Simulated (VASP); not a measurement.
# WS2 (pbe) (P6_3/mmc) in VASP: a series of runs

WS2 (pbe) is run at these levels: PBE; tasks: single point, relaxation of cell and atoms.

Everything below comes from runs of VASP 6.6.1. Logs are shortened: lines on timing, memory, paths and dates and some standing lists are left out, and cuts for length are marked.

### 1 The cell of the first run

The structure is hexagonal, space group P6_3/mmc (No. 194). The conventional cell has a = 3.184 Å, b = 3.184 Å, c = 12.978 Å, α = 90.00°, β = 90.00°, γ = 120.00°. W (site symmetry -6m2) has 6 S at 2.41 Å and 6 W at 3.18 Å within 3.2 Å. Within 3.2 Å of S (site symmetry 3m) lie 3 W at 2.41 Å and 7 S at 3.12 to 3.18 Å.

### 2 Single point, PBE

Input file INCAR:

```
PREC     = Accurate       # precision mode
ENCUT    = 520            # plane-wave cutoff, eV
EDIFF    = 1E-7           # SCF threshold, eV
ISMEAR   = 0              # smearing method
SIGMA    = 0.1            # smearing width, eV
LREAL    = F              # projectors in reciprocal space
LASPH    = T              # aspherical terms in the spheres
NELM     = 60             # most SCF steps
ALGO     = Normal         # electronic algorithm
ISIF     = 2              # what is computed and relaxed
LWAVE    = F              # write WAVECAR
LCHARG   = F              # write CHGCAR
GGA      = PE             # functional
NBANDS   = 35             # bands
```

Input file KPOINTS:

```
Automatic mesh
0
Gamma
  6 6 2
```

Input file POSCAR:

```
WS2
1.0
    3.1842228900      0.0000000000      0.0000000000
   -1.5921114500      2.7576179200      0.0000000000
    0.0000000000      0.0000000000     12.9782823600
W S
2 4
Direct
    0.3333333300      0.6666666700      0.2500000000
    0.6666666700      0.3333333300      0.7500000000
    0.3333333300      0.6666666700      0.6298049400
    0.6666666700      0.3333333300      0.1298049400
    0.3333333300      0.6666666700      0.8701950600
    0.6666666700      0.3333333300      0.3701950600
```

Potentials or basis: VASP PAW PBE potentials, release 64 (W_sv, S).

The run is started by

```
$ cat potpaw_PBE.64/W_sv/POTCAR potpaw_PBE.64/S/POTCAR > POTCAR
$ mpirun -np 1 vasp_std > vasp.out
```

OUTCAR:

```text
PREC = Accurate
   ENCUT = 520
   EDIFF = 1E-7
   ISMEAR = 0
   LREAL = F
   LASPH = T
   NELM = 60
   ISIF = 2
   GGA = PE

 ion  position               nearest neighbor table
   1  0.333  0.667  0.250-   4 2.41   6 2.41   4 2.41   6 2.41   4 2.41   6 2.41
   2  0.667  0.333  0.750-   3 2.41   5 2.41   3 2.41   5 2.41   3 2.41   5 2.41
   3  0.333  0.667  0.630-   2 2.41   2 2.41   2 2.41
   4  0.667  0.333  0.130-   1 2.41   1 2.41   1 2.41
   5  0.333  0.667  0.870-   2 2.41   2 2.41   2 2.41
   6  0.667  0.333  0.370-   1 2.41   1 2.41   1 2.41

  LATTYP: Found a hexagonal cell.
 ALAT       =     3.1842228900
 C/A-ratio  =     4.0758083866

  Lattice vectors:

 A1 = (   3.1842228900,   0.0000000000,   0.0000000000)
 A2 = (  -1.5921114500,   2.7576179200,   0.0000000000)
 A3 = (   0.0000000000,   0.0000000000,  12.9782823600)

Analysis of symmetry for initial positions (statically):
=====================================================================
 Subroutine PRICEL returns:
 Original cell was already a primitive cell.

 Routine SETGRP: Setting up the symmetry group for a
 hexagonal supercell.

 Subroutine GETGRP returns: Found 24 space group operations
 (whereof 12 operations were pure point group operations)
 out of a pool of 24 trial point group operations.

The static configuration has the point symmetry D_3d.
 The point group associated with its full space group is D_6h.

Analysis of symmetry for dynamics (positions and initial velocities):
=====================================================================
 Subroutine PRICEL returns:
 Original cell was already a primitive cell.

 Routine SETGRP: Setting up the symmetry group for a
 hexagonal supercell.

 Subroutine GETGRP returns: Found 24 space group operations
 (whereof 12 operations were pure point group operations)
 out of a pool of 24 trial point group operations.

The dynamic configuration has the point symmetry D_3d.
 The point group associated with its full space group is D_6h.

 Subroutine INISYM returns: Found 24 space group operations
 (whereof 12 operations are pure point group operations),
 and found     1 'primitive' translations

----------------------------------------------------------------------------------------

                                     Primitive cell

  volume of cell :     113.9606

[... 86 lines left out ...]
   LREAL  =      F    real-space projection
   EDIFFG = 0.1E-05   stopping-criterion for IOM
   NSW    =      0    number of steps for IOM
   IBRION =     -1    ionic relax: 0-MD 1-quasi-New 2-CG
   NFREE  =      0    steps in history (QN), initial steepest desc. (CG)
   ISIF   =      2    stress and relaxation
   ISYM   =      2    0-nonsym 1-usesym 2-fastsym
   POTIM  = 0.5000    time-step for ionic-motion
   TEBEG  =    0.0;   TEEND  =   0.0 temperature during run
   PSTRESS=    0.0 pullay stress
   NELECT =      52.0000    total number of electrons
   NUPDOWN=      -1.0000    fix difference up-down
   EMIN   =  10.00;   EMAX   =-10.00  energy-range for DOS
   EFERMI =   0.00;   METHOD = LEGACY
   ISMEAR =     0;   SIGMA  =   0.10  broadening in eV -4-tet -1-fermi 0-gaus
   EFERMI_NEDOS =   21; number of points for ismear=-14 and -15
   IALGO  =     38    algorithm
   IMIX   =      4    mixing-type and parameters
     AMIX     =   0.40;   BMIX     =  1.00
     AMIX_MAG =   1.60;   BMIX_MAG =  1.00
  volume/ion in A,a.u.               =      18.99       128.17
  Fermi-wavevector in a.u.,A,eV,Ry     =   1.260350  2.381715 21.612597  1.588481
  Thomas-Fermi vector in A             =   2.393864
   LORBIT       =      0    0 simple, 1 ext, 2 COOP (PROOUT), +10 PAW based schemes
   GGA     = PE    functional components
   LHFCALC =     F    Hartree Fock is set to
   AEXX    =    0.0000 exact exchange contribution
   IVDW    =     0    specifies the selected vdW correction
   LEPSILON=     F    determine dielectric tensor
   LRPA    =     F    only Hartree local field effects (RPA)
 non-spin polarized calculation
 Gauss-broadening in eV      SIGMA  =   0.10
  energy-cutoff  :      520.00
  volume of cell :      113.96
 maximum number of plane-waves:      3088
 NGX is ok and might be reduce to    24
   NGX = 11   NGY = 11   NGZ = 49

 number of electron      51.9999999 magnetization

 Free energy of the ion-electron system (eV)
  ---------------------------------------------------
  ext. energy  EPLUGINS =         0.00000000
  ---------------------------------------------------
  free energy    TOTEN  =       -47.32020525 eV

  energy without entropy =      -47.32020525  energy(sigma->0) =      -47.32020525

 E-fermi :   7.2088     XC(G=0): -10.4828

 val. band max:        6.5290882079   @ k =   0.0000   0.0000   0.0000
 cond. band min:       7.7665876847   @ k =   0.1667   0.1667   0.0000
 fundamental gap:      1.2374994769
 Fermi energy:         7.2087681564

 k-point     1 :       0.0000    0.0000    0.0000
  band No.  band energies     occupation
      1     -68.0021      2.00000
      2     -68.0021      2.00000
      3     -32.2417      2.00000
      4     -32.2417      2.00000
      5     -32.0928      2.00000
      6     -32.0928      2.00000
[... 521 lines left out ...]
     34      11.4583      0.00000
     35      12.9307      0.00000

------------------------ aborting loop because EDIFF is reached ----------------------------------------

  FORCE on cell =-STRESS in cart. coord.  units (eV):
  Direction    XX          YY          ZZ          XY          YZ          ZX
  --------------------------------------------------------------------------------------
  -------------------------------------------------------------------------------------
  Total        0.8377849      0.8377849      2.0202551     -0.0000000      0.0000000      0.0000000
  in kB       11.7784548     11.7784548     28.4028564     -0.0000000      0.0000000      0.0000000
  external PRESSURE =      17.3199220 kB  Pullay stress =       0.0000000 kB

 VOLUME and BASIS-vectors are now :
 -----------------------------------------------------------------------------
  energy-cutoff  :      520.00
  volume of cell :      113.96
      direct lattice vectors                 reciprocal lattice vectors
     3.184222890  0.000000000  0.000000000     0.314048367  0.181315910  0.000000000
    -1.592111450  2.757617920  0.000000000     0.000000000  0.362631818  0.000000000
     0.000000000  0.000000000 12.978282360     0.000000000  0.000000000  0.077051799

 POSITION                                       TOTAL-FORCE (eV/Angst)
 -----------------------------------------------------------------------------------
     -0.00000      1.83841      3.24457        -0.000000      0.000000      0.000000
      1.59211      0.91921      9.73371         0.000000     -0.000000      0.000000
     -0.00000      1.83841      8.17379         0.000000     -0.000000     -0.209742
      1.59211      0.91921      1.68465        -0.000000      0.000000     -0.209742
     -0.00000      1.83841     11.29364         0.000000     -0.000000      0.209742
      1.59211      0.91921      4.80450        -0.000000      0.000000      0.209742
 -----------------------------------------------------------------------------------
    total drift:                               -0.000010      0.000006     -0.000000

  FREE ENERGIE OF THE ION-ELECTRON SYSTEM (eV)
  ---------------------------------------------------
  free  energy   TOTEN  =       -47.3202052467 eV

  energy  without entropy=      -47.3202052467  energy(sigma->0) =      -47.32020525
```

stdout:

```text
POSCAR found type information on POSCAR W S
 POSCAR found :  2 types and       6 ions
 scaLAPACK will be used
 LDA part: xc-table for (Slater+PW92), standard interpolation
 POSCAR, INCAR and KPOINTS ok, starting setup
 FFT: planning ... GRIDC
 FFT: planning ... GRID_SOFT
 FFT: planning ... GRID
 WAVECAR not read
 entering main loop
```

It took 53 s on 1 thread of Intel Xeon Platinum 8259CL at 2.50GHz (Skylake/Cascade Lake), shared host; peak memory 0.24 GiB.

What came out:

```
Free energy            : -47.3202 eV
Pressure               : 1.7 GPa
Largest force          : 0.210 eV/Å
Band gap on the k mesh : 1.24 eV, indirect (least direct gap 1.74 eV)
```

Forces in eV/Å, atoms in the order of the input:
```
W    0.000  0.000  0.000
W    0.000  0.000  0.000
S    0.000  0.000 -0.210
S    0.000  0.000 -0.210
S    0.000  0.000  0.210
S    0.000  0.000  0.210
```

Stress tensor (GPa, compression positive):
```
1.18 0.00 0.00
0.00 1.18 0.00
0.00 0.00 2.84
```

Levels at points of the mesh, in eV from the valence-band top:
```tsv
k point	band 22	band 23	band 24	band 25	band 26	band 27	band 28	band 29	band 30	band 31
(0.00, 0.00, 0.00)	-2.16	-2.16	-1.73	-0.91	0.00	2.36	2.36	2.37	2.37	2.50
(0.50, 0.00, 0.00)	-2.60	-1.87	-1.78	-1.51	-1.41	2.32	2.34	2.70	2.86	3.30
(0.00, 0.00, 0.50)	-2.18	-2.18	-2.18	-0.29	-0.29	2.36	2.36	2.36	2.36	2.55
(0.50, 0.00, 0.50)	-2.66	-1.82	-1.82	-1.45	-1.45	2.33	2.33	2.79	2.79	3.54
```

Caveat: spin-orbit coupling is left out, which moves the levels of the heavy elements; this functional lacks dispersion, which binds the layers, so the pressure and a relaxed spacing across them are unreliable. A k mesh can miss the band edges.

### 3 Relaxation of cell and atoms, PBE

This run uses another cell than the first one, of 21.76 Å³/atom, 1.145 times its volume.

Input file INCAR:

```
SYSTEM = WS2
  PREC = Accurate
  ENCUT = 600
  EDIFF = 1E-7
  ISMEAR = 0
  SIGMA = 0.02
  LREAL = .False.
  LASPH = .True.
  NELM = 80
  ALGO = Normal
  ISIF = 3
  LWAVE = .False.
  LCHARG = .False.
  GGA = PE
  IBRION = 2
  NSW = 100
  EDIFFG = -0.002
```

Input file KPOINTS:

```
Automatic mesh
0
Gamma
  12 12 2
  0 0 0
```

Input file POSCAR:

```
WS2
1.0
    3.1877223376      0.0000000029      0.0000000000
   -1.5938611713      2.7606485232      0.0000000000
    0.0000000000      0.0000000000     14.8337139492
W S
2 4
Direct
    0.3333333333      0.6666666667      0.2500000000
    0.6666666667      0.3333333333      0.7500000000
    0.3333333333      0.6666666667      0.6440762217
    0.6666666667      0.3333333333      0.1440762217
    0.3333333333      0.6666666667      0.8559237783
    0.6666666667      0.3333333333      0.3559237783
```

Potentials or basis: VASP PAW PBE potentials, release 64 (W_sv, S).

The run is started by

```
$ cat potpaw_PBE.64/W_sv/POTCAR potpaw_PBE.64/S/POTCAR > POTCAR
$ mpirun -np 1 vasp_std > vasp.out
```

Run time: 4.3 min. Hardware: 1 thread of AMD EPYC 9R45 (Zen 5), shared host; peak memory 0.37 GiB.

It converged, with:

```
Free energy               : -47.3656 eV
Energy gained by relaxing : 0.0 meV/atom
Ionic steps               : 4
Pressure after relaxing   : 0.0 GPa
Band gap on the k mesh    : 1.64 eV, indirect (least direct gap 1.80 eV)
```

Final structure:
```
W S
1.0
     3.18769    0.00000    0.00000
    -1.59385    2.76062    0.00000
     0.00000    0.00000   14.83270
W S
2 4
Cartesian
  0.0000 1.8404 3.7082
  1.5938 0.9202 11.1245
  0.0000 1.8404 9.5534
  1.5938 0.9202 2.1371
  0.0000 1.8404 12.6957
  1.5938 0.9202 5.2793
```

Levels at points of the mesh, in eV from the valence-band top:
```tsv
k point	band 22	band 23	band 24	band 25	band 26	band 27	band 28	band 29	band 30	band 31
(0.00, 0.00, 0.00)	-1.79	-1.79	-1.79	-0.42	0.00	2.70	2.70	2.70	2.70	2.84
(0.50, 0.00, 0.00)	-2.31	-1.46	-1.45	-1.11	-1.09	2.66	2.66	3.07	3.13	3.74
(0.00, 0.00, 0.50)	-1.79	-1.79	-1.79	-0.18	-0.18	2.70	2.70	2.70	2.70	2.84
(0.50, 0.00, 0.50)	-2.32	-1.45	-1.45	-1.10	-1.10	2.66	2.66	3.11	3.11	3.86
```

Caveat: spin-orbit coupling is left out, which moves the levels of the heavy elements; this functional lacks dispersion, which binds the layers, so the pressure and a relaxed spacing across them are unreliable.
